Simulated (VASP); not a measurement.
Write the native input for VASP 6.6.1 that does the following.

```
Task                   : relaxation of cell and atoms
Functional             : PBEsol
Potentials or basis    : VASP PAW PBE potentials, release 64 (I, Ag)
Cutoff                 : 500 eV
k mesh                 : 7 × 7 × 4
Occupations            : fermi-dirac, width 0.05 eV
Spin                   : no spin polarisation
Dipole correction      : no
Further INCAR settings : ALGO = Normal; EDIFF = 1e-07; IBRION = 2; EDIFFG = -0.02; NSW = 80; ISIF = 3
```

The structure of AgI lies in POSCAR:

```
AgI
1.0
    4.5900000000      0.0000000000      0.0000000000
   -2.2950000000      3.9750566034      0.0000000000
    0.0000000000      0.0000000000      7.5200000000
I Ag
2 2
Direct
    0.3333333333      0.6666666667      0.5000000000
    0.6666666667      0.3333333333      0.0000000000
    0.3333333333      0.6666666667      0.1300000000
    0.6666666667      0.3333333333      0.6300000000
```

The input as run:

INCAR

```
  PREC = Accurate
  ENCUT = 500
  EDIFF = 1E-7
  ISMEAR = -1
  SIGMA = 0.05
  LREAL = F
  LASPH = T
  NELM = 120
  ALGO = Normal
  ISIF = 3
  LWAVE = F
  LCHARG = F
  GGA = PS
  IBRION = 2
  NSW = 80
  EDIFFG = -0.02
  GGA_COMPAT = F
  NELMIN = 4
```

KPOINTS

```
Automatic mesh
0
Gamma
  7 7 4
```

Potentials or basis: VASP PAW PBE potentials, release 64 (I, Ag).

Run with:

```sh
$ cat potpaw_PBE.64/I/POTCAR potpaw_PBE.64/Ag/POTCAR > POTCAR
$ mpirun -np 1 vasp_std > vasp.out
```

It gave:

The relaxed volume is 33.51 Å³/atom and the relaxed cell is a = 4.544 Å, b = 4.544 Å, c = 7.498 Å, α = 90.00°, β = 90.00°, γ = 120.00°. The space group after relaxing (to 0.1 Å) is P6_3mc (No. 186). The energy gained by relaxing is 2.4 meV/atom and the ionic steps are 6. The pressure after relaxing is 0.0 GPa, the largest force after relaxing is 0.010 eV/Å and the band gap on the k mesh is 1.23 eV.

Caveat: the PAW data sets were made with another functional, which shifts forces and pressure a little; spin-orbit coupling is left out, which moves the levels of the heavy elements.

Wall time 8.2 min on 1 thread of AMD EPYC 7R43 64-Core Processor (Zen 3), on a shared host, peak memory 0.25 GiB.
